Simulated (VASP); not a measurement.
# CdSe (P6_3mc) in VASP: further runs

CdSe is run at these levels: PBEsol; tasks: relaxation of the atoms.

All numbers are computed with VASP 6.6.1; they aren't measurements. Logs are shortened: lines on timing, memory, paths and dates and some standing lists are left out, and cuts for length are marked.

## (1) The cell of the first run

It takes space group P6_3mc (No. 186, hexagonal). Conventional cell: a = 4.316 Å, b = 4.316 Å, c = 6.951 Å, α = 90.00°, β = 90.00°, γ = 120.00°. Cd (site symmetry 3m) has 4 Se at 2.63 Å within 3.5 Å. Se (site symmetry 3m) has 4 Cd at 2.63 Å within 3.5 Å.

## (2) Relaxation of the atoms, PBEsol (strained cell)

File INCAR:

```
PREC = Accurate
ENCUT = 450
EDIFF = 1E-7
ISMEAR = 0
SIGMA = 0.02
LREAL = F
LASPH = T
NELM = 120
ALGO = Normal
ISIF = 2
LWAVE = F
LCHARG = F
GGA = PS
IBRION = 2
NSW = 60
EDIFFG = -0.002
GGA_COMPAT = F
NELMIN = 4
```

File KPOINTS:

```
regular mesh
0
Gamma
  9 9 4
```

File POSCAR:

```
CdSe
1.0
    4.3157840191      0.0000000000      0.0000000000
   -2.1578920096      3.7375785978      0.0000000000
    0.0000000000      0.0000000000      6.9511811796
Cd Se
2 2
Direct
    0.3333333333      0.6666666667     -0.0013133367
    0.6666666667      0.3333333333      0.4986866633
    0.3333333333      0.6666666667      0.3773133367
    0.6666666667      0.3333333333      0.8773133367
```

Potentials or basis: VASP PAW PBE potentials, release 64 (Cd, Se).

On the command line:

```bash
cat potpaw_PBE.64/Cd/POTCAR potpaw_PBE.64/Se/POTCAR > POTCAR
mpirun -np 1 vasp_std > vasp.out
```

OUTCAR:

```text
PREC = Accurate
   ENCUT = 450
   EDIFF = 1E-7
   ISMEAR = 0
   LREAL = F
   LASPH = T
   NELM = 120
   ISIF = 2
   GGA = PS
   IBRION = 2
   NSW = 60
   EDIFFG = -0.002
   NELMIN = 4

 ion  position               nearest neighbor table
   1  0.333  0.667  0.999-   4 2.63   4 2.63   4 2.63   3 2.63
   2  0.667  0.333  0.499-   3 2.63   3 2.63   3 2.63   4 2.63
   3  0.333  0.667  0.377-   2 2.63   2 2.63   2 2.63   1 2.63
   4  0.667  0.333  0.877-   1 2.63   1 2.63   1 2.63   2 2.63

  LATTYP: Found a hexagonal cell.
 ALAT       =     4.3157840191
 C/A-ratio  =     1.6106415773

  Lattice vectors:

 A1 = (   4.3157840191,   0.0000000000,   0.0000000000)
 A2 = (  -2.1578920096,   3.7375785978,   0.0000000000)
 A3 = (   0.0000000000,   0.0000000000,   6.9511811796)

Analysis of symmetry for initial positions (statically):
=====================================================================
 Subroutine PRICEL returns:
 Original cell was already a primitive cell.

 Routine SETGRP: Setting up the symmetry group for a
 hexagonal supercell.

 Subroutine GETGRP returns: Found 12 space group operations
 (whereof  6 operations were pure point group operations)
 out of a pool of 24 trial point group operations.

The static configuration has the point symmetry C_3v.
 The point group associated with its full space group is C_6v.

Analysis of symmetry for dynamics (positions and initial velocities):
=====================================================================
 Subroutine PRICEL returns:
 Original cell was already a primitive cell.

 Routine SETGRP: Setting up the symmetry group for a
 hexagonal supercell.

 Subroutine GETGRP returns: Found 12 space group operations
 (whereof  6 operations were pure point group operations)
 out of a pool of 24 trial point group operations.

The dynamic configuration has the point symmetry C_3v.
 The point group associated with its full space group is C_6v.

 Subroutine INISYM returns: Found 12 space group operations
 (whereof  6 operations are pure point group operations),
 and found     1 'primitive' translations

----------------------------------------------------------------------------------------

                                     Primitive cell

  volume of cell :     112.1266

  direct lattice vectors                    reciprocal lattice vectors
     4.315784019  0.000000000  0.000000000     0.231707610  0.133776451  0.000000000
    -2.157892010  3.737578598  0.000000000     0.000000000  0.267552902  0.000000000
     0.000000000  0.000000000  6.951181180     0.000000000  0.000000000  0.143860442

  length of vectors
     4.315784019  4.315784019  6.951181180     0.267552902  0.267552902  0.143860442

  position of ions in fractional coordinates (direct lattice)
     0.333333333  0.666666667  0.998686663
     0.666666667  0.333333333  0.498686663
     0.333333333  0.666666667  0.377313337
     0.666666667  0.333333333  0.877313337

  ion indices of the primitive-cell ions
   primitive index   ion index
                 1           1
                 2           2
                 3           3
                 4           4

----------------------------------------------------------------------------------------

 KPOINTS: regular mesh

Automatic generation of k-mesh.
 Grid dimensions read from file:
 generate k-points for:    9    9    4

 Generating k-lattice:

  Cartesian coordinates                     Fractional coordinates (reciprocal lattice)
     0.025745290  0.014864050  0.000000000     0.111111111  0.000000000  0.000000000
     0.000000000  0.029728100  0.000000000     0.000000000  0.111111111  0.000000000
     0.000000000  0.000000000  0.035965111     0.000000000  0.000000000  0.250000000

  Length of vectors
     0.029728100  0.029728100  0.035965111

  Shift w.r.t. Gamma in fractional coordinates (k-lattice)
     0.000000000  0.000000000  0.000000000

 Subroutine IBZKPT returns following result:
 ===========================================

 Found     36 irreducible k-points:

 Following reciprocal coordinates:
            Coordinates               Weight
  0.000000  0.000000  0.000000      1.000000
  0.111111  0.000000  0.000000      6.000000
  0.222222  0.000000  0.000000      6.000000
  0.333333 -0.000000  0.000000      6.000000
  0.444444  0.000000  0.000000      6.000000
  0.111111  0.111111  0.000000      6.000000
[... 16 lines left out ...]
  0.333333  0.222222  0.250000     24.000000
  0.333333  0.333333  0.250000      4.000000
 [... further k-points ...]
   k-points           NKPTS =     36   k-points in BZ     NKDIM =     36   number of bands    NBANDS=     22
   number of dos      NEDOS =    301   number of ions     NIONS =      4
   total plane-waves  NPLWV =  43200
   dimension x,y,z NGX =    30 NGY =   30 NGZ =   48
   dimension x,y,z NGXF=    60 NGYF=   60 NGZF=   96
   ions per type =               2   2
   NGX,Y,Z   is equivalent  to a cutoff of  11.56, 11.56, 11.48 a.u.
   NGXF,Y,Z  is equivalent  to a cutoff of  23.11, 23.11, 22.96 a.u.
 SYSTEM =  unknown system
   PREC   = accura    normal or accurate (medium, high low for compatibility)
   ISTART =      0    job   : 0-new  1-cont  2-samecut
   ICHARG =      2    charge: 1-file 2-atom 10-const
   ISPIN  =      1    spin polarized calculation?
   LNONCOLLINEAR =      F non collinear calculations
   LSORBIT =      F    spin-orbit coupling
   LASPH  =      T    aspherical Exc in radial PAW
   ENCUT  =  450.0 eV  33.07 Ry    5.75 a.u.   7.46  7.46 12.02*2*pi/ulx,y,z
   NELM   =    120;   NELMIN=  4; NELMDL= -5     # of ELM steps
   EDIFF  = 0.1E-06   stopping-criterion for ELM
   LREAL  =      F    real-space projection
   EDIFFG = -.2E-02   stopping-criterion for IOM
   NSW    =     60    number of steps for IOM
   IBRION =      2    ionic relax: 0-MD 1-quasi-New 2-CG
   NFREE  =      1    steps in history (QN), initial steepest desc. (CG)
   ISIF   =      2    stress and relaxation
   ISYM   =      2    0-nonsym 1-usesym 2-fastsym
   POTIM  = 0.5000    time-step for ionic-motion
   TEBEG  =    0.0;   TEEND  =   0.0 temperature during run
   PSTRESS=    0.0 pullay stress
   NELECT =      36.0000    total number of electrons
   NUPDOWN=      -1.0000    fix difference up-down
   EMIN   =  10.00;   EMAX   =-10.00  energy-range for DOS
   EFERMI =   0.00;   METHOD = LEGACY
   ISMEAR =     0;   SIGMA  =   0.02  broadening in eV -4-tet -1-fermi 0-gaus
   EFERMI_NEDOS =   21; number of points for ismear=-14 and -15
   IALGO  =     38    algorithm
   IMIX   =      4    mixing-type and parameters
     AMIX     =   0.40;   BMIX     =  1.00
     AMIX_MAG =   1.60;   BMIX_MAG =  1.00
  volume/ion in A,a.u.               =      28.03       189.17
  Fermi-wavevector in a.u.,A,eV,Ry     =   1.121001  2.118385 17.097678  1.256644
  Thomas-Fermi vector in A             =   2.257652
   LORBIT       =      0    0 simple, 1 ext, 2 COOP (PROOUT), +10 PAW based schemes
   GGA     = PS    functional components
   LHFCALC =     F    Hartree Fock is set to
   AEXX    =    0.0000 exact exchange contribution
   IVDW    =     0    specifies the selected vdW correction
   LEPSILON=     F    determine dielectric tensor
   LRPA    =     F    only Hartree local field effects (RPA)
 conjugate gradient relaxation of ions
 non-spin polarized calculation
 Gauss-broadening in eV      SIGMA  =   0.02
  energy-cutoff  :      450.00
  volume of cell :      112.13
 maximum number of plane-waves:      2456
 NGX is ok and might be reduce to    30

 number of electron      36.0000000 magnetization

 Free energy of the ion-electron system (eV)
  ---------------------------------------------------
  ext. energy  EPLUGINS =         0.00000000
  ---------------------------------------------------
  free energy    TOTEN  =       -12.34754175 eV

  energy without entropy =      -12.34754175  energy(sigma->0) =      -12.34754175

 E-fermi :   0.9663     XC(G=0):  -9.1060

 val. band max:        0.8262390971   @ k =   0.0000   0.0000   0.0000
 cond. band min:       1.3963940560   @ k =   0.0000   0.0000   0.0000
 fundamental gap:      0.5701549589
 Fermi energy:         0.9663441275

 k-point     1 :       0.0000    0.0000    0.0000
  band No.  band energies     occupation
      1     -11.8067      2.00000
      2     -11.4099      2.00000
      3      -7.0686      2.00000
      4      -7.0686      2.00000
      5      -7.0682      2.00000
      6      -7.0001      2.00000
[... 14 lines left out ...]
     21       6.5680      0.00000
     22       6.5680      0.00000

 k-point     2 :       0.1111    0.0000    0.0000
  band No.  band energies     occupation
      1     -11.7678      2.00000
      2     -11.3926      2.00000
      3      -7.0602      2.00000
      4      -7.0542      2.00000
      5      -7.0368      2.00000
      6      -6.9832      2.00000
[... 14 lines left out ...]
     21       6.1833      0.00000
     22       6.7645      0.00000

 k-point     3 :       0.2222    0.0000    0.0000
  band No.  band energies     occupation
      1     -11.6655      2.00000
      2     -11.3515      2.00000
      3      -7.0296      2.00000
      4      -7.0211      2.00000
      5      -6.9579      2.00000
      6      -6.9306      2.00000
[... 14 lines left out ...]
     21       5.8928      0.00000
     22       6.7848      0.00000
[... 476 lines left out ...]
 k-point    23 :       0.3333    0.2222    0.2500
  band No.  band energies     occupation
      1     -11.3757      2.00000
      2     -11.3136      2.00000
      3      -6.9746      2.00000
      4      -6.9375      2.00000
      5      -6.8847      2.00000
      6      -6.8506      2.00000
[... 14 lines left out ...]
     21       5.7884      0.00000
     22       6.3456      0.00000

 k-point    24 :       0.3333    0.3333    0.2500
  band No.  band energies     occupation
      1     -11.3306      2.00000
      2     -11.3306      2.00000
      3      -6.9770      2.00000
      4      -6.9018      2.00000
      5      -6.9018      2.00000
      6      -6.8436      2.00000
[... 14 lines left out ...]
     21       5.4754      0.00000
     22       7.1450      0.00000

 [... further k-points ...]

------------------------ aborting loop because EDIFF is reached ----------------------------------------

  FORCE on cell =-STRESS in cart. coord.  units (eV):
  Direction    XX          YY          ZZ          XY          YZ          ZX
  --------------------------------------------------------------------------------------
  -------------------------------------------------------------------------------------
  Total        0.1537867      0.1537867      0.5662842     -0.0000000      0.0000000      0.0000000
  in kB        2.1974582      2.1974582      8.0916366     -0.0000000      0.0000000      0.0000000
  external PRESSURE =       4.1621844 kB  Pullay stress =       0.0000000 kB

 VOLUME and BASIS-vectors are now :
 -----------------------------------------------------------------------------
  energy-cutoff  :      450.00
  volume of cell :      112.13
      direct lattice vectors                 reciprocal lattice vectors
     4.315784019  0.000000000  0.000000000     0.231707610  0.133776451  0.000000000
    -2.157892010  3.737578598  0.000000000     0.000000000  0.267552902  0.000000000
     0.000000000  0.000000000  6.951181180     0.000000000  0.000000000  0.143860442

 POSITION                                       TOTAL-FORCE (eV/Angst)
 -----------------------------------------------------------------------------------
     -0.00000      2.49172      6.94205         0.000000     -0.000000     -0.001476
      2.15789      1.24586      3.46646        -0.000000      0.000000     -0.001476
     -0.00000      2.49172      2.62277        -0.000000      0.000000      0.001476
      2.15789      1.24586      6.09836         0.000000     -0.000000      0.001476
 -----------------------------------------------------------------------------------
    total drift:                               -0.000000      0.000000     -0.001837

  FREE ENERGIE OF THE ION-ELECTRON SYSTEM (eV)
  ---------------------------------------------------
  free  energy   TOTEN  =       -12.3475417468 eV

  energy  without entropy=      -12.3475417468  energy(sigma->0) =      -12.34754175

 reached required accuracy - stopping structural energy minimisation
```

It took 1.8 min on 1 thread of Intel Xeon 8259CL, shared host; peak memory 0.23 GiB.

What came out:

```
Free energy             : -12.3475 eV
Pressure after relaxing : 0.4 GPa
Band gap on the k mesh  : 0.57 eV
```

Stress tensor (GPa, compression positive):
```
0.22 0.00 0.00
0.00 0.22 0.00
0.00 0.00 0.81
```

Final structure:
```cif
data_structure
_symmetry_space_group_name_H-M 'P 1'
_symmetry_Int_Tables_number 1
_cell_length_a 4.3158
_cell_length_b 4.3158
_cell_length_c 6.9512
_cell_angle_alpha 90.000
_cell_angle_beta 90.000
_cell_angle_gamma 120.000
_cell_volume 112.13
loop_
_atom_site_label
_atom_site_type_symbol
_atom_site_fract_x
_atom_site_fract_y
_atom_site_fract_z
_atom_site_occupancy
Cd1 Cd 0.33333 0.66667 0.99869 1
Cd2 Cd 0.66667 0.33333 0.49869 1
Se1 Se 0.33333 0.66667 0.37731 1
Se2 Se 0.66667 0.33333 0.87731 1
```

Levels at points of the mesh, in eV from the valence-band top:
```tsv
k point	band 15	band 16	band 17	band 18	band 19	band 20	band 21	band 22
(0.00, 0.00, 0.00)	-0.80	0.00	0.00	0.00	0.57	2.02	5.74	5.74
(0.00, 0.00, 0.50)	-0.42	-0.42	-0.42	-0.42	2.27	2.27	5.80	5.80
```

Caveat: the cell differs from its parent crystal (strained cell); semilocal functionals underestimate gaps, and a narrow one can read as zero; the PAW data sets were made with another functional, which shifts forces and pressure a little.

## (3) Relaxation of the atoms, PBEsol (strained cell)

File INCAR:

```
SYSTEM = CdSe
PREC = Accurate ; ENCUT = 450
EDIFF = 1E-7 ; ISMEAR = 0
SIGMA = 0.02 ; LREAL = .False.
LASPH = .True. ; NELM = 120
ALGO = Normal ; ISIF = 2
LWAVE = .False. ; LCHARG = .False.
GGA = PS ; IBRION = 2
NSW = 60 ; EDIFFG = -0.002
GGA_COMPAT = .False. ; NELMIN = 4
```

File KPOINTS:

```
Automatic mesh
0
Gamma
  9 9 4
  0 0 0
```

File POSCAR:

```
CdSe
1.0
    4.3152033593      0.0000000000      0.0000000000
   -2.1576016797      3.7370757317      0.0000000000
    0.0000000000      0.0000000000      6.9511811796
Cd Se
2 2
Direct
    0.3333333333      0.6666666667     -0.0012551758
    0.6666666667      0.3333333333      0.4987448242
    0.3333333333      0.6666666667      0.3772551758
    0.6666666667      0.3333333333      0.8772551758
```

Potentials or basis: VASP PAW PBE potentials, release 64 (Cd, Se).

On the command line:

```bash
cat potpaw_PBE.64/Cd/POTCAR potpaw_PBE.64/Se/POTCAR > POTCAR
mpirun -np 1 vasp_std > vasp.out
```

Run time: 3 min. Hardware: 1 thread of Intel Xeon 8259CL, shared host; peak memory 0.24 GiB.

Results (log left out):

| Quantity | Value |
| --- | --- |
| Free energy | -12.3475 eV |
| Energy gained by relaxing | 0.0 meV/atom |
| Ionic steps | 3 |
| Pressure after relaxing | 0.4 GPa |
| Band gap on the k mesh | 0.57 eV |

Stress tensor (GPa, compression positive):
```
0.24 0.00 0.00
0.00 0.24 0.00
0.00 0.00 0.81
```

Final structure:
```yaml
crystal:
  lattice:
    - [4.31520, 0.00000, 0.00000]
    - [-2.15760, 3.73708, 0.00000]
    - [0.00000, 0.00000, 6.95118]
  atoms:
    - { symbol: Cd, position: [0.33333, 0.66667, 0.99868] }
    - { symbol: Cd, position: [0.66667, 0.33333, 0.49868] }
    - { symbol: Se, position: [0.33333, 0.66667, 0.37732] }
    - { symbol: Se, position: [0.66667, 0.33333, 0.87732] }
```

Levels at points of the mesh, in eV from the valence-band top:
```csv
k point,band 16,band 17,band 18,band 19,band 20,band 21
"(0.00, 0.00, 0.00)",0.00,0.00,0.00,0.57,2.02,5.74
"(0.00, 0.00, 0.50)",-0.42,-0.42,-0.42,2.27,2.27,5.80
```

Caveat: the cell differs from its parent crystal (strained cell); semilocal functionals underestimate gaps, and a narrow one can read as zero; the PAW data sets were made with another functional, which shifts forces and pressure a little.
